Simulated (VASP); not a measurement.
# BP in VASP: a series of runs

The runs below take BP through single point, with HF, PBE.

Everything below comes from runs of VASP 6.6.1. Logs are shortened: lines on timing, memory, paths and dates and some standing lists are left out, and cuts for length are marked.

### 1 The cell of the first run

It takes space group F-43m (No. 216, cubic). The conventional cell has a = 4.598 Å, b = 4.598 Å, c = 4.598 Å, α = 90.00°, β = 90.00°, γ = 90.00°. P (site symmetry -43m) has 4 B at 1.99 Å within 2.6 Å. B (site symmetry -43m) has 4 P at 1.99 Å within 2.6 Å.

### 2 Single point, HF

POSCAR reads:

```
BP
1.0
    0.0000000000      2.2988586873      2.2988586873
    2.2988586873      0.0000000000      2.2988586873
    2.2988586873      2.2988586873      0.0000000000
P B
1 1
Direct
    0.7500000000      0.7500000000      0.7500000000
    0.0000000000      0.0000000000      0.0000000000
```

INCAR.step1 reads:

```
SYSTEM = BP
  PREC = Accurate
  ENCUT = 520
  EDIFF = 1E-5
  ISMEAR = -1
  SIGMA = 0.05
  LREAL = .False.
  LASPH = .True.
  NELM = 80
  ALGO = Normal
  ISIF = 2
  LWAVE = .True.
  LCHARG = .False.
  GGA = PE
  NBANDS = 11
```

INCAR.step2 reads:

```
SYSTEM = BP
  PREC = Accurate
  ENCUT = 520
  EDIFF = 1E-6
  ISMEAR = -1
  SIGMA = 0.05
  LREAL = .False.
  LASPH = .True.
  NELM = 80
  ALGO = Normal
  ISIF = 2
  LWAVE = .False.
  LCHARG = .False.
  GGA = PE
  LHFCALC = .True.
  AEXX = 1.0
  ALDAC = 0.0
  AGGAC = 0.0
  PRECFOCK = Normal
  ISTART = 1
  NBANDS = 11
```

KPOINTS reads:

```
Automatic mesh
0
Gamma
  5 5 5
  0 0 0
```

Potentials or basis: VASP PAW PBE potentials, release 64 (P, B).

Started as:

```bash
cat potpaw_PBE.64/P/POTCAR potpaw_PBE.64/B/POTCAR > POTCAR
cp INCAR.step1 INCAR
mpirun -np 1 vasp_std > vasp.out
cp INCAR.step2 INCAR
mpirun -np 1 vasp_std > vasp.out
```

OUTCAR:

```text
SYSTEM = BP
   PREC = Accurate
   ENCUT = 520
   EDIFF = 1E-6
   ISMEAR = -1
   LREAL = .False.
   LASPH = .True.
   NELM = 80
   ISIF = 2
   GGA = PE
   LHFCALC = .True.
   AEXX = 1.0
   PRECFOCK = Normal
   ISTART = 1

 ion  position               nearest neighbor table
   1  0.750  0.750  0.750-   2 1.99   2 1.99   2 1.99   2 1.99
   2  0.000  0.000  0.000-   1 1.99   1 1.99   1 1.99   1 1.99

  LATTYP: Found a face centered cubic cell.
 ALAT       =     4.5977173746

  Lattice vectors:

 A1 = (   0.0000000000,   2.2988586873,   2.2988586873)
 A2 = (   2.2988586873,   0.0000000000,   2.2988586873)
 A3 = (   2.2988586873,   2.2988586873,   0.0000000000)

Analysis of symmetry for initial positions (statically):
=====================================================================
 Subroutine PRICEL returns:
 Original cell was already a primitive cell.

 Routine SETGRP: Setting up the symmetry group for a
 face centered cubic supercell.

 Subroutine GETGRP returns: Found 24 space group operations
 (whereof 24 operations were pure point group operations)
 out of a pool of 48 trial point group operations.

The static configuration has the point symmetry T_d .

Analysis of symmetry for dynamics (positions and initial velocities):
=====================================================================
 Subroutine PRICEL returns:
 Original cell was already a primitive cell.

 Routine SETGRP: Setting up the symmetry group for a
 face centered cubic supercell.

 Subroutine GETGRP returns: Found 24 space group operations
 (whereof 24 operations were pure point group operations)
 out of a pool of 48 trial point group operations.

The dynamic configuration has the point symmetry T_d .

 Subroutine INISYM returns: Found 24 space group operations
 (whereof 24 operations are pure point group operations),
 and found     1 'primitive' translations

----------------------------------------------------------------------------------------

                                     Primitive cell

  volume of cell :      24.2978

  direct lattice vectors                    reciprocal lattice vectors
     0.000000000  2.298858687  2.298858687    -0.217499232  0.217499232  0.217499232
     2.298858687  0.000000000  2.298858687     0.217499232 -0.217499232  0.217499232
     2.298858687  2.298858687  0.000000000     0.217499232  0.217499232 -0.217499232

  length of vectors
     3.251077134  3.251077134  3.251077134     0.376719721  0.376719721  0.376719721

  position of ions in fractional coordinates (direct lattice)
     0.750000000  0.750000000  0.750000000
     0.000000000  0.000000000  0.000000000

  ion indices of the primitive-cell ions
   primitive index   ion index
                 1           1
                 2           2

----------------------------------------------------------------------------------------

 KPOINTS: Automatic mesh

Automatic generation of k-mesh.
 Grid dimensions read from file:
 generate k-points for:    5    5    5

 Generating k-lattice:

  Cartesian coordinates                     Fractional coordinates (reciprocal lattice)
    -0.043499846  0.043499846  0.043499846     0.200000000  0.000000000  0.000000000
     0.043499846 -0.043499846  0.043499846     0.000000000  0.200000000  0.000000000
     0.043499846  0.043499846 -0.043499846     0.000000000  0.000000000  0.200000000

  Length of vectors
     0.075343944  0.075343944  0.075343944

  Shift w.r.t. Gamma in fractional coordinates (k-lattice)
     0.000000000  0.000000000  0.000000000

 Subroutine IBZKPT returns following result:
 ===========================================

 Found     10 irreducible k-points:

 Following reciprocal coordinates:
            Coordinates               Weight
  0.000000  0.000000  0.000000      1.000000
  0.200000  0.000000  0.000000      8.000000
  0.400000  0.000000  0.000000      8.000000
  0.200000  0.200000  0.000000      6.000000
  0.400000  0.200000  0.000000     24.000000
 -0.400000  0.200000  0.000000     24.000000
 -0.200000  0.200000  0.000000     12.000000
  0.400000  0.400000  0.000000      6.000000
 -0.400000  0.400000  0.000000     12.000000
 -0.400000  0.400000  0.200000     24.000000
   k-points           NKPTS =     10   k-points in BZ     NKDIM =    125   number of bands    NBANDS=     11
   number of dos      NEDOS =    301   number of ions     NIONS =      2
   total plane-waves  NPLWV =  13824
   dimension x,y,z NGX =    24 NGY =   24 NGZ =   24
   dimension x,y,z NGXF=    48 NGYF=   48 NGZF=   48
   ions per type =               1   1
   NGX,Y,Z   is equivalent  to a cutoff of  12.27, 12.27, 12.27 a.u.
   NGXF,Y,Z  is equivalent  to a cutoff of  24.55, 24.55, 24.55 a.u.
 SYSTEM =  BP
   PREC   = accura    normal or accurate (medium, high low for compatibility)
   ISTART =      1    job   : 0-new  1-cont  2-samecut
   ICHARG =      0    charge: 1-file 2-atom 10-const
   ISPIN  =      1    spin polarized calculation?
   LNONCOLLINEAR =      F non collinear calculations
   LSORBIT =      F    spin-orbit coupling
   LASPH  =      T    aspherical Exc in radial PAW
   ENCUT  =  520.0 eV  38.22 Ry    6.18 a.u.   6.04  6.04  6.04*2*pi/ulx,y,z
   NELM   =     80;   NELMIN=  2; NELMDL=  0     # of ELM steps
   EDIFF  = 0.1E-05   stopping-criterion for ELM
   LREAL  =      F    real-space projection
   EDIFFG = 0.1E-04   stopping-criterion for IOM
   NSW    =      0    number of steps for IOM
   IBRION =     -1    ionic relax: 0-MD 1-quasi-New 2-CG
   NFREE  =      0    steps in history (QN), initial steepest desc. (CG)
   ISIF   =      2    stress and relaxation
   ISYM   =      3    0-nonsym 1-usesym 2-fastsym
   POTIM  = 0.5000    time-step for ionic-motion
   TEBEG  =    0.0;   TEEND  =   0.0 temperature during run
   PSTRESS=    0.0 pullay stress
   NELECT =       8.0000    total number of electrons
   NUPDOWN=      -1.0000    fix difference up-down
   EMIN   =  10.00;   EMAX   =-10.00  energy-range for DOS
   EFERMI =   0.00;   METHOD = LEGACY
   ISMEAR =    -1;   SIGMA  =   0.05  broadening in eV -4-tet -1-fermi 0-gaus
   EFERMI_NEDOS =   21; number of points for ismear=-14 and -15
   IALGO  =     38    algorithm
   IMIX   =      1    mixing-type and parameters
     AMIX     =   0.40;   BMIX     =  1.00
     AMIX_MAG =   1.60;   BMIX_MAG =  1.00
  volume/ion in A,a.u.               =      12.15        81.98
  Fermi-wavevector in a.u.,A,eV,Ry     =   1.130444  2.136230 17.386948  1.277905
  Thomas-Fermi vector in A             =   2.267141
   LORBIT       =      0    0 simple, 1 ext, 2 COOP (PROOUT), +10 PAW based schemes
   GGA     = PE    functional components
   LHFCALC =     T    Hartree Fock is set to
   PRECFOCK=normal    Normal, Fast or Accurate (Low or Medium for compatibility)
   ENCUT4O =  -1.0   cutoff for four orbital integrals eV
   NKREDX  =     1    reduce k-point grid by
   NKREDY  =     1    reduce k-point grid by
   NKREDZ  =     1    reduce k-point grid by
   AEXX    =    1.0000 exact exchange contribution
   HFSCREEN=    0.0000 screening length (either q_TF or 0.3 A-1)
   HFSCREENC=   0.0000 screening length for correlation (either q_TF or 0.3 A-1)
   ENCUTFOCK=  -1.0 apply spherical cutoff to Coloumb kernel
   IVDW    =     0    specifies the selected vdW correction
   LEPSILON=     F    determine dielectric tensor
   LRPA    =     F    only Hartree local field effects (RPA)
 non-spin polarized calculation
  energy-cutoff  :      520.00
  volume of cell :       24.30
 maximum number of plane-waves:       664
  NGX = 20; NGY = 20; NGZ = 20

 number of electron       7.9999999 magnetization

 Free energy of the ion-electron system (eV)
  ---------------------------------------------------
  ext. energy  EPLUGINS =         0.00000000
  ---------------------------------------------------
  free energy    TOTEN  =       -21.47984980 eV

  energy without entropy =      -21.47984980  energy(sigma->0) =      -21.47984980

 E-fermi :   5.7896     XC(G=0):   0.0000

 val. band max:        4.7457648793   @ k =   0.0000   0.0000   0.0000
 cond. band min:      12.8334286301   @ k =   0.4000   0.4000   0.0000
 fundamental gap:      8.0876637508
 Fermi energy:         5.7896128090

 k-point     1 :       0.0000    0.0000    0.0000
  band No.  band energies     occupation
      1     -16.4073      2.00000
      2       4.7458      2.00000
      3       4.7458      2.00000
      4       4.7458      2.00000
      5      15.6049      0.00000
      6      15.6049      0.00000
      7      15.6049      0.00000
      8      20.4404      0.00000
      9      24.2743      0.00000
     10      25.6540      0.00000
     11      25.6540      0.00000

 k-point     2 :       0.2000    0.0000    0.0000
  band No.  band energies     occupation
      1     -15.4555      2.00000
      2       0.0929      2.00000
      3       3.7475      2.00000
      4       3.7475      2.00000
      5      16.1527      0.00000
      6      16.9809      0.00000
      7      16.9809      0.00000
      8      22.5350      0.00000
      9      24.0839      0.00000
     10      24.0839      0.00000
     11      26.0650      0.00000

 k-point     3 :       0.4000    0.0000    0.0000
  band No.  band energies     occupation
      1     -12.9025      2.00000
      2      -6.0069      2.00000
      3       2.6267      2.00000
      4       2.6267      2.00000
      5      15.8864      0.00000
      6      17.3093      0.00000
      7      17.3093      0.00000
      8      23.5787      0.00000
      9      27.0095      0.00000
     10      27.0095      0.00000
     11      27.7800      0.00000

 k-point     4 :       0.2000    0.2000    0.0000
  band No.  band energies     occupation
      1     -15.1320      2.00000
      2       1.1851      2.00000
      3       2.1525      2.00000
      4       2.1525      2.00000
      5      14.0094      0.00000
      6      18.7448      0.00000
      7      19.4976      0.00000
      8      19.4976      0.00000
      9      24.7907      0.00000
     10      26.9239      0.00000
     11      27.6092      0.00000

 k-point     5 :       0.4000    0.2000    0.0000
  band No.  band energies     occupation
      1     -13.0271      2.00000
      2      -3.9197      2.00000
      3       0.4756      2.00000
      4       1.1044      2.00000
      5      14.7219      0.00000
      6      18.5436      0.00000
      7      20.3777      0.00000
      8      20.6388      0.00000
      9      27.5420      0.00000
     10      28.9161      0.00000
     11      29.5581      0.00000

 k-point     6 :      -0.4000    0.2000    0.0000
  band No.  band energies     occupation
      1     -11.3700      2.00000
      2      -6.5810      2.00000
      3      -1.0292      2.00000
      4       1.5851      2.00000
      5      15.4148      0.00000
      6      19.6609      0.00000
      7      19.6813      0.00000
      8      24.0937      0.00000
      9      25.1964      0.00000
     10      26.0972      0.00000
     11      30.3080      0.00000

 k-point     7 :      -0.2000    0.2000    0.0000
  band No.  band energies     occupation
      1     -13.9200      2.00000
      2      -2.3680      2.00000
      3      -0.3385      2.00000
      4       3.1904      2.00000
      5      16.8659      0.00000
      6      18.1982      0.00000
      7      18.7717      0.00000
      8      21.6534      0.00000
      9      22.3846      0.00000
     10      27.7042      0.00000
     11      30.0343      0.00000

 k-point     8 :       0.4000    0.4000    0.0000
  band No.  band energies     occupation
      1     -11.5011      2.00000
      2      -5.1357      2.00000
      3      -0.2568      2.00000
      4      -0.2568      2.00000
      5      12.8334      0.00000
      6      14.2073      0.00000
      7      25.2861      0.00000
      8      25.2861      0.00000
      9      29.1859      0.00000
     10      30.2850      0.00000
     11      32.5108      0.00000

 k-point     9 :      -0.4000    0.4000    0.0000
  band No.  band energies     occupation
      1      -9.7381      2.00000
      2      -6.8919      2.00000
      3      -2.5764      2.00000
      4      -0.0437      2.00000
      5      13.6577      0.00000
      6      16.9752      0.00000
      7      24.6926      0.00000
      8      25.3606      0.00000
      9      26.4604      0.00000
     10      27.5100      0.00000
     11      33.0626      0.00000

 k-point    10 :      -0.4000    0.4000    0.2000
  band No.  band energies     occupation
      1     -10.7000      2.00000
      2      -5.7294      2.00000
      3      -2.3341      2.00000
      4      -0.5429      2.00000
      5      16.9266      0.00000
      6      17.9810      0.00000
      7      19.8118      0.00000
      8      24.5744      0.00000
      9      25.3578      0.00000
     10      28.7837      0.00000
     11      32.7752      0.00000

------------------------ aborting loop because EDIFF is reached ----------------------------------------

  FORCE on cell =-STRESS in cart. coord.  units (eV):
  Direction    XX          YY          ZZ          XY          YZ          ZX
  --------------------------------------------------------------------------------------
  -------------------------------------------------------------------------------------
  Total       -0.4772662     -0.4772662     -0.4772662      0.0000000      0.0000000      0.0000000
  in kB      -31.4705553    -31.4705553    -31.4705553      0.0000000      0.0000000      0.0000000
  external PRESSURE =     -31.4705553 kB  Pullay stress =       0.0000000 kB

 VOLUME and BASIS-vectors are now :
 -----------------------------------------------------------------------------
  energy-cutoff  :      520.00
  volume of cell :       24.30
      direct lattice vectors                 reciprocal lattice vectors
     0.000000000  2.298858687  2.298858687    -0.217499232  0.217499232  0.217499232
     2.298858687  0.000000000  2.298858687     0.217499232 -0.217499232  0.217499232
     2.298858687  2.298858687  0.000000000     0.217499232  0.217499232 -0.217499232

 POSITION                                       TOTAL-FORCE (eV/Angst)
 -----------------------------------------------------------------------------------
      3.44829      3.44829      3.44829        -0.000000     -0.000000     -0.000000
      0.00000      0.00000      0.00000         0.000000      0.000000      0.000000
 -----------------------------------------------------------------------------------
    total drift:                               -0.000000     -0.000000     -0.000000

  FREE ENERGIE OF THE ION-ELECTRON SYSTEM (eV)
  ---------------------------------------------------
  free  energy   TOTEN  =       -21.4798498013 eV

  energy  without entropy=      -21.4798498012  energy(sigma->0) =      -21.47984980
```

It took 87 s on 1 thread of Intel Xeon 6975P-C (Granite Rapids), shared host; peak memory 0.14 GiB.

Results:

```yaml
Free_energy: -21.4798 eV
Pressure: -3.1 GPa
Band_gap_on_the_k_mesh: 8.09 eV (least direct gap 10.86 eV)
```

Caveat: the k points lie up to 0.47 Å⁻¹ apart; the PAW data sets were made with another functional, which shifts forces and pressure a little; an odd mesh through Γ misses points on the zone boundary, where band edges can lie.

(Part 1 of 2 ends here.)
